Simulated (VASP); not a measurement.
A run of VASP 6.6.1 is set up as follows.

The input INCAR:

```
PREC = Accurate ; ENCUT = 500
EDIFF = 1E-6 ; ISMEAR = 0
SIGMA = 0.1 ; LREAL = False
LASPH = True ; NELM = 120
ALGO = Normal ; ISIF = 2
LWAVE = False ; LCHARG = True
GGA = PS ; IVDW = 12
LELF = True ; LVHAR = True
NBANDS = 9 ; GGA_COMPAT = False
```

File KPOINTS:

```
regular mesh
0
Gamma
  20 20 20
```

File POSCAR:

```
Se
1.0
   -1.4791377796      1.4791377796      1.4791377796
    1.4791377796     -1.4791377796      1.4791377796
    1.4791377796      1.4791377796     -1.4791377796
Se
1
Direct
    0.0000000000      0.0000000000      0.0000000000
```

Potentials or basis: VASP PAW PBE potentials, release 64 (Se).

Run with:

```sh
$ cat potpaw_PBE.64/Se/POTCAR > POTCAR
$ mpirun -np 1 vasp_std > vasp.out
```

(1) What does it give for the pressure?

(2) Predict the dispersion energy per atom.

(3) What does it give for the band gap on the k mesh?

Results:

(1) 76.2 GPa.

(2) -0.590 eV.

(3) zero (bands 3 and 4 overlap by 13.02 eV).

Caveat: the cell stands under pressure; the PAW data sets were made with another functional, which shifts forces and pressure a little.

The PBEsol+D3(BJ) single point behind this took 20 s of wall time on one MPI rank of Intel Xeon 8481C. The host was shared with other jobs, which can slow a run.
